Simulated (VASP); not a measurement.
# Nb2PdSe4 in VASP: notebook, part 2 of 2

VASP 6.6.1. The steps go on from the part before.

## (3) Relaxation of cell and atoms, PBE

Input file INCAR:

```
ALGO     = Normal         # electronic algorithm
EDIFF    = 1E-6           # SCF threshold, eV
EDIFFG   = -0.08          # ionic threshold
ENCUT    = 600            # plane-wave cutoff, eV
GGA      = PE             # functional
IBRION   = 2              # ionic algorithm
ISIF     = 3              # what is computed and relaxed
ISMEAR   = 0              # smearing method
LASPH    = True           # aspherical terms in the spheres
LCHARG   = False          # write CHGCAR
LREAL    = False          # projectors in reciprocal space
LWAVE    = False          # write WAVECAR
NELM     = 100            # most SCF steps
NSW      = 36             # ionic steps
PREC     = Accurate       # precision mode
SIGMA    = 0.15           # smearing width, eV
```

Input file KPOINTS:

```
k-points
0
Gamma
  4 4 1
```

Input file POSCAR:

```
Nb2PdSe4
1.0
    3.5500000000      0.0000000000      0.0000000000
   -1.7750000000      3.0743901800      0.0000000000
    0.0000000000      0.0000000000     13.9800000000
Nb Pd Se
2 1 4
Direct
    0.0000000000      0.0000000000      0.2500000000
    0.0000000000      0.0000000000      0.7500000000
    0.0000000000      0.0000000000      0.0000000000
    0.6666666700      0.3333333300      0.3700000000
    0.3333333300      0.6666666700      0.1300000000
    0.3333333300      0.6666666700      0.6300000000
    0.6666666700      0.3333333300      0.8700000000
```

Potentials or basis: VASP PAW PBE potentials, release 64 (Nb_sv, Pd, Se).

The run is started by

```
> cat potpaw_PBE.64/Nb_sv/POTCAR potpaw_PBE.64/Pd/POTCAR potpaw_PBE.64/Se/POTCAR > POTCAR
> mpirun -np 1 vasp_std > vasp.out
```

OUTCAR:

```text
EDIFF = 1E-6
   EDIFFG = -0.08
   ENCUT = 600
   GGA = PE
   IBRION = 2
   ISIF = 3
   ISMEAR = 0
   LASPH = True
   LREAL = False
   NELM = 100
   NSW = 36
   PREC = Accurate

 ion  position               nearest neighbor table
   1  0.000  0.000  0.250-   4 2.65   5 2.65   5 2.65   4 2.65   4 2.65   5 2.65
   2  0.000  0.000  0.750-   6 2.65   7 2.65   6 2.65   7 2.65   7 2.65   6 2.65
   3  0.000  0.000  0.000-   5 2.74   7 2.74   5 2.74   7 2.74   7 2.74   5 2.74
   4  0.667  0.333  0.370-   1 2.65   1 2.65   1 2.65
   5  0.333  0.667  0.130-   1 2.65   1 2.65   1 2.65   3 2.74   3 2.74   3 2.74
   6  0.333  0.667  0.630-   2 2.65   2 2.65   2 2.65
   7  0.667  0.333  0.870-   2 2.65   2 2.65   2 2.65   3 2.74   3 2.74   3 2.74

  LATTYP: Found a hexagonal cell.
 ALAT       =     3.5500000000
 C/A-ratio  =     3.9380281690

  Lattice vectors:

 A1 = (   3.5500000000,   0.0000000000,   0.0000000000)
 A2 = (  -1.7750000000,   3.0743901800,   0.0000000000)
 A3 = (   0.0000000000,   0.0000000000,  13.9800000000)

Analysis of symmetry for initial positions (statically):
=====================================================================
 Subroutine PRICEL returns:
 Original cell was already a primitive cell.

 Routine SETGRP: Setting up the symmetry group for a
[... 149 lines left out ...]

 number of electron      60.0000000 magnetization

 Free energy of the ion-electron system (eV)
  ---------------------------------------------------
  ext. energy  EPLUGINS =         0.00000000
  ---------------------------------------------------
  free energy    TOTEN  =       -43.93605202 eV

  energy without entropy =      -43.88480794  energy(sigma->0) =      -43.91042998

------------------------ aborting loop because EDIFF is reached ----------------------------------------

  FORCE on cell =-STRESS in cart. coord.  units (eV):
  Direction    XX          YY          ZZ          XY          YZ          ZX
  --------------------------------------------------------------------------------------
  -------------------------------------------------------------------------------------
  Total       -1.9180104     -1.9180104     -3.4071128      0.0000000      0.0000000      0.0000000
  in kB      -20.1403508    -20.1403508    -35.7768905      0.0000000      0.0000000      0.0000000
  external PRESSURE =     -25.3525307 kB  Pullay stress =       0.0000000 kB
[... 233 lines left out ...]
--------------------------------------- Ionic step        7  -------------------------------------------

 number of electron      60.0000001 magnetization

 Free energy of the ion-electron system (eV)
  ---------------------------------------------------
  ext. energy  EPLUGINS =         0.00000000
  ---------------------------------------------------
  free energy    TOTEN  =       -44.00498904 eV

  energy without entropy =      -43.96953311  energy(sigma->0) =      -43.98726107

 E-fermi :   6.6320     XC(G=0): -10.4846

 val. band max:        6.5299142061   @ k =   0.2500  -0.0000   0.0000
 cond. band min:       6.7651907743   @ k =   0.0000   0.0000   0.0000
 fundamental gap:      0.2352765682
 Fermi energy:         6.6319952075

 k-point     1 :       0.0000    0.0000    0.0000
  band No.  band energies     occupation
      1     -49.1385      2.00000
      2     -49.1385      2.00000
      3     -25.2128      2.00000
      4     -25.2126      2.00000
      5     -25.1275      2.00000
      6     -25.1275      2.00000
[... 179 lines left out ...]
  FREE ENERGIE OF THE ION-ELECTRON SYSTEM (eV)
  ---------------------------------------------------
  free  energy   TOTEN  =       -44.0049890435 eV

  energy  without entropy=      -43.9695331056  energy(sigma->0) =      -43.98726107

 reached required accuracy - stopping structural energy minimisation
```

CONTCAR:

```text
Nb2PdSe4
   1.00000000000000
     3.5757307495749333   -0.0000000000000000    0.0000000000000000
    -1.7878653747874667    3.0966736627173259    0.0000000000000000
    -0.0000000000000001    0.0000000000000002   13.3968583162045061
  Nb              Pd              Se
     2     1     4
Direct
     0.0000000000000000    0.0000000000000000    0.2486448076891538
     1.0000000000000000    1.0000000000000000    0.7513551923108462
     0.0000000000000000    0.0000000000000000    0.0000000000000000
     0.6666666699999979    0.3333333300000021    0.3698451567690706
     0.3333333300000021    0.6666666699999979    0.1256149147377529
     0.3333333300000021    0.6666666699999979    0.6301548432309294
     0.6666666699999979    0.3333333300000021    0.8743850852622470

  0.00000000E+00  0.00000000E+00  0.00000000E+00
  0.00000000E+00  0.00000000E+00  0.00000000E+00
  0.00000000E+00  0.00000000E+00  0.00000000E+00
  0.00000000E+00  0.00000000E+00  0.00000000E+00
  0.00000000E+00  0.00000000E+00  0.00000000E+00
  0.00000000E+00  0.00000000E+00  0.00000000E+00
  0.00000000E+00  0.00000000E+00  0.00000000E+00
```

Wall time 2.6 min (1 thread of Intel Xeon Platinum 8375C at 2.90GHz (Ice Lake), shared host); peak memory 0.3 GiB.

Results:

```yaml
Free_energy: -44.0050 eV
Relaxed_volume: 21.19 Å³/atom
Relaxed_cell: a = 3.576 Å, b = 3.576 Å, c = 13.397 Å, α = 90.00°, β = 90.00°, γ = 120.00°
Space_group_after_relaxing_to_0.05_Å: P-3m1 (No. 164)
Energy_gained_by_relaxing: 9.8 meV/atom
Ionic_steps: 7
Pressure_after_relaxing: 0.0 GPa
Largest_force_after_relaxing: 0.073 eV/Å
Band_gap_on_the_k_mesh: zero (band 30 reaches 7.02 eV, above the bottom of band 31 at 6.50 eV)
```

Forces on the atoms (eV/Å):
```
Nb   0.000  0.000 -0.010
Nb   0.000  0.000  0.010
Pd   0.000  0.000  0.000
Se   0.000  0.000 -0.073
Se   0.000  0.000  0.068
Se   0.000  0.000  0.073
Se   0.000  0.000 -0.068
```

Stress tensor (GPa, compression positive):
```
 0.16  0.00  0.00
 0.00  0.16  0.00
 0.00  0.00 -0.23
```

Step by step:
| step | energy change (eV) | largest force (eV/Å) | pressure (GPa) | volume (Å³) |
| --- | --- | --- | --- | --- |
| 1 | 0.0000 | 0.4607 | -2.54 | 152.58 |
| 2 | 0.0080 | 0.6166 | 3.40 | 145.08 |
| 3 | -0.0390 | 0.2293 | 0.13 | 148.93 |
| 4 | -0.0461 | 0.1420 | 0.05 | 148.92 |
| 5 | -0.0564 | 0.3087 | -0.12 | 148.89 |
| 6 | -0.0614 | 0.2326 | -0.09 | 148.75 |
| 7 | -0.0689 | 0.0734 | 0.03 | 148.34 |

Final structure:
```cif
data_structure
_symmetry_space_group_name_H-M 'P 1'
_symmetry_Int_Tables_number 1
_cell_length_a 3.5757
_cell_length_b 3.5757
_cell_length_c 13.3969
_cell_angle_alpha 90.000
_cell_angle_beta 90.000
_cell_angle_gamma 120.000
_cell_volume 148.34
loop_
_atom_site_label
_atom_site_type_symbol
_atom_site_fract_x
_atom_site_fract_y
_atom_site_fract_z
_atom_site_occupancy
Nb1 Nb 0.00000 0.00000 0.24864 1
Nb2 Nb 0.00000 0.00000 0.75136 1
Pd1 Pd 0.00000 0.00000 0.00000 1
Se1 Se 0.66667 0.33333 0.36985 1
Se2 Se 0.33333 0.66667 0.12561 1
Se3 Se 0.33333 0.66667 0.63015 1
Se4 Se 0.66667 0.33333 0.87439 1
```

Levels at points of the mesh, in eV from the Fermi level:
```csv
k point,band 27,band 28,band 29,band 30,band 31,band 32,band 33,band 34
"(0.00, 0.00, 0.00)",-0.72,-0.18,-0.18,-0.13,-0.13,0.13,0.17,0.17
"(0.50, 0.00, 0.00)",-1.73,-1.31,-1.06,-0.59,0.21,1.38,1.39,1.81
```

Caveat: the k points lie up to 0.51 Å⁻¹ apart in the final cell; this functional lacks dispersion, which binds the layers, so the pressure and a relaxed spacing across them are unreliable; the relaxation stopped at a loose force limit of 0.08 eV/Å, so its end isn't a converged minimum.

## (4) Single point, PBE

This run uses another cell than the first one, of 21.31 Å³/atom, 0.977 times its volume.

Input file INCAR:

```
SYSTEM = Nb2PdSe4
  PREC = Accurate
  ENCUT = 520
  EDIFF = 1E-6
  ISMEAR = 0
  SIGMA = 0.2
  LREAL = .False.
  LASPH = .True.
  NELM = 60
  ALGO = Normal
  ISIF = 2
  LWAVE = .False.
  LCHARG = .False.
  GGA = PE
  NBANDS = 39
```

Input file KPOINTS:

```
Automatic mesh
0
Gamma
  6 6 2
  0 0 0
```

Input file POSCAR:

```
Nb2PdSe4
1.0
    3.5522633076      0.0000000000      0.0000000000
   -1.7761316538      3.0763502654      0.0000000000
    0.0000000000      0.0000000000     13.6471301454
Nb Pd Se
2 1 4
Direct
    0.0000000000      1.0000000000      0.2428805270
    0.0000000000      0.0000000000      0.7571194730
    0.0000000000      0.0000000000      0.0000000000
    0.3333333333      0.6666666667      0.1251604408
    0.3333333333      0.6666666667      0.3643350401
    0.6666666667      0.3333333333      0.6356649599
    0.6666666667      0.3333333333      0.8748395592
```

The run is started by

```
> cat potpaw_PBE.64/Nb_sv/POTCAR potpaw_PBE.64/Pd/POTCAR potpaw_PBE.64/Se/POTCAR > POTCAR
> mpirun -np 1 vasp_std > vasp.out
```

Run time: 88 s. Hardware: 1 thread of Intel Xeon Platinum 8375C at 2.90GHz (Ice Lake), shared host; peak memory 0.31 GiB.

Results (log left out):

```
Free energy            : -44.5351 eV
Pressure               : 0.1 GPa
Largest force          : 0.064 eV/Å
Band gap on the k mesh : zero (band 30 reaches 6.64 eV, above the bottom of band 31 at 6.31 eV)
```

Forces on the atoms (eV/Å):
```
Nb   0.000  0.000  0.064
Nb   0.000  0.000 -0.064
Pd   0.000  0.000  0.000
Se   0.000  0.000 -0.018
Se   0.000  0.000 -0.030
Se   0.000  0.000  0.030
Se   0.000  0.000  0.018
```

Levels at points of the mesh, in eV from the Fermi level:
```csv
k point,band 28,band 29,band 30,band 31,band 32,band 33
"(0.00, 0.00, 0.00)",-1.11,-1.11,0.32,0.43,1.97,1.97
"(0.50, 0.00, 0.00)",-0.81,-0.69,-0.65,0.46,1.89,2.01
"(0.00, 0.00, 0.50)",-1.11,-1.11,0.17,0.71,1.97,1.97
"(0.50, 0.00, 0.50)",-0.89,-0.72,-0.63,0.46,1.89,2.00
```

Caveat: this functional lacks dispersion, which binds the layers, so the pressure and a relaxed spacing across them are unreliable.

## (5) Single point, PBE

This run uses another cell than the first one, of 21.34 Å³/atom, 0.979 times its volume.

Input file INCAR:

```
SYSTEM = Nb2PdSe4
ALGO     = Normal         ! electronic algorithm
EDIFF    = 1E-7           ! SCF threshold, eV
ENCUT    = 520            ! plane-wave cutoff, eV
GGA      = PE             ! functional
ISIF     = 2              ! what is computed and relaxed
ISMEAR   = 0              ! smearing method
LASPH    = .TRUE.         ! aspherical terms in the spheres
LCHARG   = .FALSE.        ! write CHGCAR
LREAL    = .FALSE.        ! projectors in reciprocal space
LWAVE    = .FALSE.        ! write WAVECAR
NBANDS   = 39             ! bands
NELM     = 60             ! most SCF steps
PREC     = Accurate       ! precision mode
SIGMA    = 0.2            ! smearing width, eV
```

Input file KPOINTS:

```
k-points
0
G
  6 6 2
  0 0 0
```

Input file POSCAR:

```
Nb2PdSe4
1.0
    3.5516377142     -0.0009877514     -0.0000037252
   -1.7767390944      3.0779636058     -0.0054240765
    0.0002616407     -0.0231240459     13.6658996440
Nb Pd Se
2 1 4
Direct
    0.0005465572      1.0031710923      0.2432571708
   -0.0005494376     -0.0031585374      0.7567358878
    0.0000497941      0.0000110143      0.0000024867
    0.3328986777      0.6679455894      0.1253756612
    0.3347144437      0.6716483727      0.3642271520
    0.6652600400      0.3283670756      0.6357795391
    0.6670799251      0.3320153929      0.8746221024
```

The run is started by

```
> cat potpaw_PBE.64/Nb_sv/POTCAR potpaw_PBE.64/Pd/POTCAR potpaw_PBE.64/Se/POTCAR > POTCAR
> mpirun -np 1 vasp_std > vasp.out
```

Wall time 4.6 min (1 thread of Intel Xeon Platinum 8375C at 2.90GHz (Ice Lake), shared host); peak memory 0.4 GiB.

It converged, with:

| Quantity | Value |
| --- | --- |
| Free energy | -44.5354 eV |
| Pressure | 0.0 GPa |
| Largest force | 0.011 eV/Å |
| Band gap on the k mesh | zero (band 30 reaches 6.62 eV, above the bottom of band 31 at 6.29 eV) |

Forces on the atoms (eV/Å):
```
Nb   0.001  0.000 -0.006
Nb  -0.001 -0.001  0.007
Pd   0.000  0.000  0.000
Se   0.002  0.002 -0.010
Se   0.000 -0.001  0.008
Se   0.001  0.001 -0.010
Se  -0.002  0.000  0.010
```

Levels at points of the mesh, in eV from the Fermi level:
```tsv
k point	band 26	band 27	band 28	band 29	band 30	band 31	band 32	band 33	band 34	band 35
(0.00, 0.00, 0.00)	-1.66	-1.27	-1.11	-1.11	0.32	0.44	1.96	1.97	2.32	2.33
(0.50, 0.00, 0.00)	-1.73	-1.68	-0.80	-0.69	-0.64	0.46	1.89	2.02	2.03	2.16
(0.00, 0.50, 0.00)	-1.72	-1.69	-0.80	-0.69	-0.65	0.46	1.89	2.01	2.02	2.16
(0.50, 0.50, 0.00)	-1.72	-1.69	-0.80	-0.69	-0.64	0.46	1.89	2.01	2.02	2.16
(0.00, 0.00, 0.50)	-1.68	-1.67	-1.11	-1.11	0.17	0.71	1.96	1.97	2.36	2.36
(0.50, 0.00, 0.50)	-1.72	-1.68	-0.88	-0.71	-0.62	0.45	1.89	2.00	2.00	2.16
(0.00, 0.50, 0.50)	-1.72	-1.67	-0.88	-0.71	-0.63	0.45	1.89	2.00	2.00	2.17
(0.50, 0.50, 0.50)	-1.72	-1.67	-0.88	-0.71	-0.62	0.45	1.89	2.00	2.00	2.16
```

## (6) Overview

| task | cell | k mesh | cutoff (eV) | smearing | gap on the mesh (eV) | pressure (GPa) | largest force (eV/Å) |
| --- | --- | --- | --- | --- | --- | --- | --- |
| relaxation of cell and atoms | relaxed from a = 3.550, b = 3.550, c = 13.980 Å, angles 90.0, 90.0, 120.0°, 7 atoms | 4 × 4 × 1 | 600 | gaussian 0.15 eV | none | 0.0 | 0.07 |
| single point | a = 3.552, b = 3.552, c = 13.647 Å, angles 90.0, 90.0, 120.0°, 7 atoms | 6 × 6 × 2 | 520 | gaussian 0.2 eV | none | 0.1 | 0.06 |
| single point | a = 3.552, b = 3.554, c = 13.666 Å, angles 90.2, 90.0, 120.0°, 7 atoms | 6 × 6 × 2 | 520 | gaussian 0.2 eV | none | 0.0 | 0.01 |

Alike in all rows: level PBE; potentials or basis VASP PAW PBE potentials, release 64 (Nb_sv, Pd, Se); no spin polarisation.

Caveats: some runs use coarse meshes; this functional lacks dispersion, which binds the layers, so the pressure and a relaxed spacing across them are unreliable (some runs); the relaxation stopped at a loose force limit of 0.08 eV/Å, so its end isn't a converged minimum (some runs).

Total energies depend on the potentials used, so only differences within one code and one set of settings carry meaning.
